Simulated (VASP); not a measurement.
# AsP in VASP: a series of runs

The runs below take AsP through single point, with HSE06.

Program: VASP 6.6.1. These are calculated values, not measurements. Logs are shortened: lines on timing, memory, paths and dates and some standing lists are left out, and cuts for length are marked.

**1. The cell of the first run**

The cell holds a slab with vacuum, 2 atoms: a = 3.605 Å, b = 3.605 Å, c = 26.283 Å, α = 90.00°, β = 90.00°, γ = 120.00°.

**2. Single point, HSE06 (strain +5.0%)**

File POSCAR:

```
AsP
1.0
    3.6051746517      0.0000000000      0.0000000000
   -1.8025873258      3.1221728334      0.0000000000
    0.0000000000      0.0000000000     26.2827734898
P As
1 1
Direct
    0.3333333333      0.6666666667      0.3230007257
    0.6666666667      0.3333333333      0.3710427226
```

File INCAR.step1:

```
  PREC = Accurate
  ENCUT = 400
  EDIFF = 1E-5
  ISMEAR = 0
  SIGMA = 0.01
  LREAL = F
  LASPH = T
  NELM = 120
  ALGO = Normal
  ISIF = 2
  LWAVE = T
  LDIPOL = T
  IDIPOL = 3
  DIPOL = 0.5 0.5 0.347
  NBANDS = 12
  GGA = PE
  GGA_COMPAT = F
  NELMDL = -8
```

File INCAR.step2:

```
  PREC = Accurate
  ENCUT = 400
  EDIFF = 1E-6
  ISMEAR = 0
  SIGMA = 0.01
  LREAL = F
  LASPH = T
  NELM = 120
  ALGO = Normal
  ISIF = 2
  LWAVE = F
  LCHARG = T
  LDIPOL = T
  IDIPOL = 3
  DIPOL = 0.5 0.5 0.347
  GGA = PE
  LHFCALC = T
  HFSCREEN = 0.2079
  PRECFOCK = Normal
  LELF = T
  LVHAR = T
  LVACPOTAV = T
  NBANDS = 12
  ISTART = 1
  GGA_COMPAT = F
```

File KPOINTS:

```
Automatic mesh
0
Gamma
  6 6 1
```

Potentials or basis: VASP PAW PBE potentials, release 64 (P, As).

Run with:

```sh
> cat potpaw_PBE.64/P/POTCAR potpaw_PBE.64/As/POTCAR > POTCAR
> cp INCAR.step1 INCAR
> mpirun -np 1 vasp_std > vasp.out
> cp INCAR.step2 INCAR
> mpirun -np 1 vasp_std > vasp.out
```

OUTCAR:

```text
PREC = Accurate
   ENCUT = 400
   EDIFF = 1E-6
   ISMEAR = 0
   LREAL = F
   LASPH = T
   NELM = 120
   ISIF = 2
   GGA = PE
   LHFCALC = T
   HFSCREEN = 0.2079
   PRECFOCK = Normal
   ISTART = 1

 ion  position               nearest neighbor table
   1  0.333  0.667  0.323-   2 2.43   2 2.43   2 2.43
   2  0.667  0.333  0.371-   1 2.43   1 2.43   1 2.43

  LATTYP: Found a hexagonal cell.
 ALAT       =     3.6051746517
 C/A-ratio  =     7.2902913254

  Lattice vectors:

 A1 = (   3.6051746517,   0.0000000000,   0.0000000000)
 A2 = (  -1.8025873258,   3.1221728334,   0.0000000000)
 A3 = (   0.0000000000,   0.0000000000,  26.2827734898)

Analysis of symmetry for initial positions (statically):
=====================================================================
 Subroutine PRICEL returns:
 Original cell was already a primitive cell.

 Routine SETGRP: Setting up the symmetry group for a
 hexagonal supercell.

 Subroutine GETGRP returns: Found  6 space group operations
 (whereof  6 operations were pure point group operations)
 out of a pool of 24 trial point group operations.

The static configuration has the point symmetry C_3v.

Analysis of symmetry for dynamics (positions and initial velocities):
=====================================================================
 Subroutine PRICEL returns:
 Original cell was already a primitive cell.

 Routine SETGRP: Setting up the symmetry group for a
 hexagonal supercell.

 Subroutine GETGRP returns: Found  6 space group operations
 (whereof  6 operations were pure point group operations)
 out of a pool of 24 trial point group operations.

The dynamic configuration has the point symmetry C_3v.

 Subroutine INISYM returns: Found  6 space group operations
 (whereof  6 operations are pure point group operations),
 and found     1 'primitive' translations

----------------------------------------------------------------------------------------

                                     Primitive cell

  volume of cell :     295.8383

  direct lattice vectors                    reciprocal lattice vectors
     3.605174652  0.000000000  0.000000000     0.277379072  0.160144882  0.000000000
    -1.802587326  3.122172833  0.000000000     0.000000000  0.320289764  0.000000000
     0.000000000  0.000000000 26.282773490     0.000000000  0.000000000  0.038047735

  length of vectors
     3.605174652  3.605174652 26.282773490     0.320289764  0.320289764  0.038047735

  position of ions in fractional coordinates (direct lattice)
     0.333333333  0.666666667  0.323000726
     0.666666667  0.333333333  0.371042723

  ion indices of the primitive-cell ions
   primitive index   ion index
                 1           1
                 2           2

----------------------------------------------------------------------------------------

 KPOINTS: Automatic mesh

Automatic generation of k-mesh.
 Grid dimensions read from file:
 generate k-points for:    6    6    1

 Generating k-lattice:

  Cartesian coordinates                     Fractional coordinates (reciprocal lattice)
     0.046229845  0.026690814  0.000000000     0.166666667 -0.000000000  0.000000000
     0.000000000  0.053381627  0.000000000     0.000000000  0.166666667  0.000000000
     0.000000000  0.000000000  0.038047735     0.000000000  0.000000000  1.000000000

  Length of vectors
     0.053381627  0.053381627  0.038047735

  Shift w.r.t. Gamma in fractional coordinates (k-lattice)
     0.000000000  0.000000000  0.000000000

 Subroutine IBZKPT returns following result:
 ===========================================

 Found      7 irreducible k-points:

 Following reciprocal coordinates:
            Coordinates               Weight
  0.000000  0.000000  0.000000      1.000000
  0.166667 -0.000000  0.000000      6.000000
  0.333333  0.000000  0.000000      6.000000
  0.500000 -0.000000  0.000000      3.000000
  0.166667  0.166667  0.000000      6.000000
  0.333333  0.166667  0.000000     12.000000
  0.333333  0.333333  0.000000      2.000000
   k-points           NKPTS =      7   k-points in BZ     NKDIM =     36   number of bands    NBANDS=     12
   number of dos      NEDOS =    301   number of ions     NIONS =      2
   total plane-waves  NPLWV = 103680
   dimension x,y,z NGX =    24 NGY =   24 NGZ =  180
   dimension x,y,z NGXF=    48 NGYF=   48 NGZF=  360
   ions per type =               1   1
   NGX,Y,Z   is equivalent  to a cutoff of  11.07, 11.07, 11.39 a.u.
   NGXF,Y,Z  is equivalent  to a cutoff of  22.13, 22.13, 22.77 a.u.
 SYSTEM =  unknown system
   PREC   = accura    normal or accurate (medium, high low for compatibility)
   ISTART =      1    job   : 0-new  1-cont  2-samecut
   ICHARG =      0    charge: 1-file 2-atom 10-const
   ISPIN  =      1    spin polarized calculation?
   LNONCOLLINEAR =      F non collinear calculations
   LSORBIT =      F    spin-orbit coupling
   LASPH  =      T    aspherical Exc in radial PAW
   ENCUT  =  400.0 eV  29.40 Ry    5.42 a.u.   5.88  5.88 42.86*2*pi/ulx,y,z
   NELM   =    120;   NELMIN=  2; NELMDL=  0     # of ELM steps
   EDIFF  = 0.1E-05   stopping-criterion for ELM
   LREAL  =      F    real-space projection
   EDIFFG = 0.1E-04   stopping-criterion for IOM
   NSW    =      0    number of steps for IOM
   IBRION =     -1    ionic relax: 0-MD 1-quasi-New 2-CG
   NFREE  =      0    steps in history (QN), initial steepest desc. (CG)
   ISIF   =      2    stress and relaxation
   ISYM   =      3    0-nonsym 1-usesym 2-fastsym
   POTIM  = 0.5000    time-step for ionic-motion
   TEBEG  =    0.0;   TEEND  =   0.0 temperature during run
   PSTRESS=    0.0 pullay stress
   NELECT =      10.0000    total number of electrons
   NUPDOWN=      -1.0000    fix difference up-down
   EMIN   =  10.00;   EMAX   =-10.00  energy-range for DOS
   EFERMI =   0.00;   METHOD = LEGACY
   ISMEAR =     0;   SIGMA  =   0.01  broadening in eV -4-tet -1-fermi 0-gaus
   EFERMI_NEDOS =   21; number of points for ismear=-14 and -15
   IALGO  =     38    algorithm
   IMIX   =      1    mixing-type and parameters
     AMIX     =   0.40;   BMIX     =  1.00
     AMIX_MAG =   1.60;   BMIX_MAG =  1.00
  volume/ion in A,a.u.               =     147.92       998.21
  Fermi-wavevector in a.u.,A,eV,Ry     =   0.529326  1.000281  3.812164  0.280186
  Thomas-Fermi vector in A             =   1.551371
   LORBIT       =      0    0 simple, 1 ext, 2 COOP (PROOUT), +10 PAW based schemes
   GGA     = PE    functional components
   LHFCALC =     T    Hartree Fock is set to
   PRECFOCK=normal    Normal, Fast or Accurate (Low or Medium for compatibility)
   ENCUT4O =  -1.0   cutoff for four orbital integrals eV
   NKREDX  =     1    reduce k-point grid by
   NKREDY  =     1    reduce k-point grid by
   NKREDZ  =     1    reduce k-point grid by
   AEXX    =    0.2500 exact exchange contribution
   HFSCREEN=    0.2079 screening length (either q_TF or 0.3 A-1)
   HFSCREENC=   0.2079 screening length for correlation (either q_TF or 0.3 A-1)
   ENCUTFOCK=  -1.0 apply spherical cutoff to Coloumb kernel
   IVDW    =     0    specifies the selected vdW correction
   LEPSILON=     F    determine dielectric tensor
   LRPA    =     F    only Hartree local field effects (RPA)
 non-spin polarized calculation
 Gauss-broadening in eV      SIGMA  =   0.01
  energy-cutoff  :      400.00
  volume of cell :      295.84
 maximum number of plane-waves:      5402
 NGX is ok and might be reduce to    24
  NGX = 18; NGY = 18; NGZ =140

 number of electron       9.9999999 magnetization

 dipolmoment           0.000000      0.000000     -0.030238 electrons x Angstroem

 Free energy of the ion-electron system (eV)
  ---------------------------------------------------
  ext. energy  EPLUGINS =         0.00000000
  ---------------------------------------------------
  free energy    TOTEN  =       -11.79261373 eV

  energy without entropy =      -11.79261373  energy(sigma->0) =      -11.79261373

 E-fermi :  -4.7062     XC(G=0):  -1.5913

 val. band max:       -4.7624709908   @ k =   0.1667  -0.0000   0.0000
 cond. band min:      -2.4483203476   @ k =   0.3333   0.0000   0.0000
 fundamental gap:      2.3141506432
 Fermi energy:        -4.7062065825

 k-point     1 :       0.0000    0.0000    0.0000
  band No.  band energies     occupation
      1     -19.4255      2.00000
      2     -11.8513      2.00000
      3      -5.3900      2.00000
      4      -5.3900      2.00000
      5      -4.8356      2.00000
      6      -2.3436      0.00000
      7      -0.7051      0.00000
      8      -0.7051      0.00000
      9       0.9509      0.00000
     10       1.4060      0.00000
     11       1.6462      0.00000
     12       2.0813      0.00000

 k-point     2 :       0.1667   -0.0000    0.0000
  band No.  band energies     occupation
      1     -19.0290      2.00000
      2     -11.9000      2.00000
      3      -7.4944      2.00000
      4      -6.0333      2.00000
      5      -4.7625      2.00000
      6      -1.8873      0.00000
      7       0.0688      0.00000
      8       0.0767      0.00000
      9       1.3928      0.00000
     10       1.8166      0.00000
     11       2.0507      0.00000
     12       2.5072      0.00000

 k-point     3 :       0.3333    0.0000    0.0000
  band No.  band energies     occupation
      1     -17.9035      2.00000
      2     -13.0586      2.00000
      3      -8.6072      2.00000
      4      -6.9266      2.00000
      5      -5.2699      2.00000
      6      -2.4483      0.00000
      7       0.0639      0.00000
      8       0.7731      0.00000
      9       2.5287      0.00000
     10       2.9296      0.00000
     11       3.2340      0.00000
     12       3.7650      0.00000

 k-point     4 :       0.5000   -0.0000    0.0000
  band No.  band energies     occupation
      1     -16.7842      2.00000
      2     -14.5444      2.00000
      3      -8.1718      2.00000
      4      -7.2745      2.00000
      5      -6.1252      2.00000
      6      -2.3389      0.00000
      7      -0.3922      0.00000
      8       0.8350      0.00000
      9       2.6020      0.00000
     10       4.5340      0.00000
     11       4.7425      0.00000
     12       5.0673      0.00000

 k-point     5 :       0.1667    0.1667    0.0000
  band No.  band energies     occupation
      1     -18.2602      2.00000
      2     -12.5112      2.00000
      3      -8.3430      2.00000
      4      -7.5276      2.00000
      5      -4.8977      2.00000
      6      -1.0871      0.00000
      7      -0.4462      0.00000
      8       0.8966      0.00000
      9       2.1026      0.00000
     10       2.4253      0.00000
     11       2.7877      0.00000
     12       3.3434      0.00000

 k-point     6 :       0.3333    0.1667    0.0000
  band No.  band energies     occupation
      1     -16.9098      2.00000
      2     -14.1748      2.00000
      3      -8.8059      2.00000
      4      -7.6970      2.00000
      5      -5.8120      2.00000
      6      -1.0263      0.00000
      7      -0.3381      0.00000
      8       0.6209      0.00000
      9       3.1231      0.00000
     10       3.9083      0.00000
     11       4.4317      0.00000
     12       4.7296      0.00000

 k-point     7 :       0.3333    0.3333    0.0000
  band No.  band energies     occupation
      1     -15.7761      2.00000
      2     -15.2472      2.00000
      3      -9.7143      2.00000
      4      -6.7096      2.00000
      5      -6.7071      2.00000
      6      -1.6186      0.00000
      7       1.0623      0.00000
      8       1.1223      0.00000
      9       4.0576      0.00000
     10       4.5114      0.00000
     11       4.9076      0.00000
     12       5.4137      0.00000

------------------------ aborting loop because EDIFF is reached ----------------------------------------

  FORCE on cell =-STRESS in cart. coord.  units (eV):
  Direction    XX          YY          ZZ          XY          YZ          ZX
  --------------------------------------------------------------------------------------
  -------------------------------------------------------------------------------------
  Total       -2.5755298     -2.5755298     -0.2301752     -0.0000000     -0.0000000      0.0000000
  in kB      -13.9483461    -13.9483461     -1.2465643     -0.0000000     -0.0000000      0.0000000
  external PRESSURE =      -9.7144188 kB  Pullay stress =       0.0000000 kB

 VOLUME and BASIS-vectors are now :
 -----------------------------------------------------------------------------
  energy-cutoff  :      400.00
  volume of cell :      295.84
      direct lattice vectors                 reciprocal lattice vectors
     3.605174652  0.000000000  0.000000000     0.277379072  0.160144882  0.000000000
    -1.802587326  3.122172833  0.000000000     0.000000000  0.320289764  0.000000000
     0.000000000  0.000000000 26.282773490     0.000000000  0.000000000  0.038047735

 POSITION                                       TOTAL-FORCE (eV/Angst)
 -----------------------------------------------------------------------------------
     -0.00000      2.08145      8.48935         0.000000      0.000000      0.172273
      1.80259      1.04072      9.75203        -0.000000     -0.000000     -0.172273
 -----------------------------------------------------------------------------------
    total drift:                                0.000000      0.000000     -0.000029

  FREE ENERGIE OF THE ION-ELECTRON SYSTEM (eV)
  ---------------------------------------------------
  free  energy   TOTEN  =       -11.7926137291 eV

  energy  without entropy=      -11.7926137291  energy(sigma->0) =      -11.79261373

 vacuum level on the upper side and lower side of the slab         1.232         1.714
```

Wall time 21 min (1 thread of Intel Xeon 8259CL, shared host); peak memory 0.38 GiB.

What came out:

* Free energy: -11.7926 eV
* Largest force: 0.172 eV/Å
* Band gap on the k mesh: 2.31 eV (least direct gap 2.49 eV)

Forces on the atoms (eV/Å):
```
P    0.000  0.000  0.172
As   0.000  0.000 -0.172
```

Caveat: the cell differs from its parent crystal (strain +5.0%); the PAW data sets were made with another functional, which shifts forces and pressure a little.

**3. Single point, HSE06 (uniaxial x strain +1.5%)**

File POSCAR:

```
AsP
1.0
    3.4850021633      0.0000000000      0.0000000000
   -1.7425010816      2.9734979366      0.0000000000
    0.0000000000      0.0000000000     26.2827734898
P As
1 1
Direct
    0.3329378682      0.6658757365      0.3224197433
    0.6670621318      0.3341242635      0.3716237050
```

File INCAR.step1:

```
SYSTEM = AsP
PREC = Accurate
ENCUT = 400
EDIFF = 1E-5
ISMEAR = 0
SIGMA = 0.01
LREAL = .False.
LASPH = .True.
NELM = 120
ALGO = Normal
ISIF = 2
LWAVE = .True.
LDIPOL = .True.
IDIPOL = 3
DIPOL = 0.5 0.5 0.347
NBANDS = 12
GGA = PE
GGA_COMPAT = .False.
NELMDL = -8
```

File INCAR.step2:

```
SYSTEM = AsP
PREC = Accurate
ENCUT = 400
EDIFF = 1E-6
ISMEAR = 0
SIGMA = 0.01
LREAL = .False.
LASPH = .True.
NELM = 120
ALGO = Normal
ISIF = 2
LWAVE = .False.
LCHARG = .True.
LDIPOL = .True.
IDIPOL = 3
DIPOL = 0.5 0.5 0.347
GGA = PE
LHFCALC = .True.
HFSCREEN = 0.2079
PRECFOCK = Normal
LELF = .True.
LVHAR = .True.
LVACPOTAV = .True.
NBANDS = 12
ISTART = 1
GGA_COMPAT = .False.
```

File KPOINTS:

```
Automatic mesh
0
Gamma
  6 6 1
  0 0 0
```

Potentials or basis: VASP PAW PBE potentials, release 64 (P, As).

Run with:

```sh
> cat potpaw_PBE.64/P/POTCAR potpaw_PBE.64/As/POTCAR > POTCAR
> cp INCAR.step1 INCAR
> mpirun -np 1 vasp_std > vasp.out
> cp INCAR.step2 INCAR
> mpirun -np 1 vasp_std > vasp.out
```

Wall time 42 min (1 thread of Intel Xeon 8259CL, shared host); peak memory 0.39 GiB.

Results (log left out):

* Free energy: -11.9200 eV
* Largest force: 0.166 eV/Å
* Band gap on the k mesh: 2.50 eV (least direct gap 2.89 eV)

Forces on the atoms (eV/Å):
```
P    0.000 -0.002  0.166
As   0.000  0.002 -0.166
```

Levels at points of the mesh, in eV from the valence-band top:
| k point | band 1 | band 2 | band 3 | band 4 | band 5 | band 6 | band 7 | band 8 | band 9 | band 10 |
| --- | --- | --- | --- | --- | --- | --- | --- | --- | --- | --- |
| (0.00, 0.00, 0.00) | -15.09 | -7.21 | -0.29 | -0.13 | 0.00 | 3.57 | 4.60 | 4.75 | 5.82 | 6.29 |
| (0.50, 0.00, 0.00) | -12.11 | -9.76 | -3.48 | -2.17 | -1.42 | 2.87 | 4.35 | 6.12 | 7.38 | 9.72 |
| (0.00, 0.50, 0.00) | -11.99 | -9.75 | -3.46 | -2.36 | -1.38 | 2.69 | 4.37 | 5.97 | 7.43 | 9.78 |

Caveat: the cell differs from its parent crystal (uniaxial x strain +1.5%); the PAW data sets were made with another functional, which shifts forces and pressure a little.

[end of part 1 of 2]
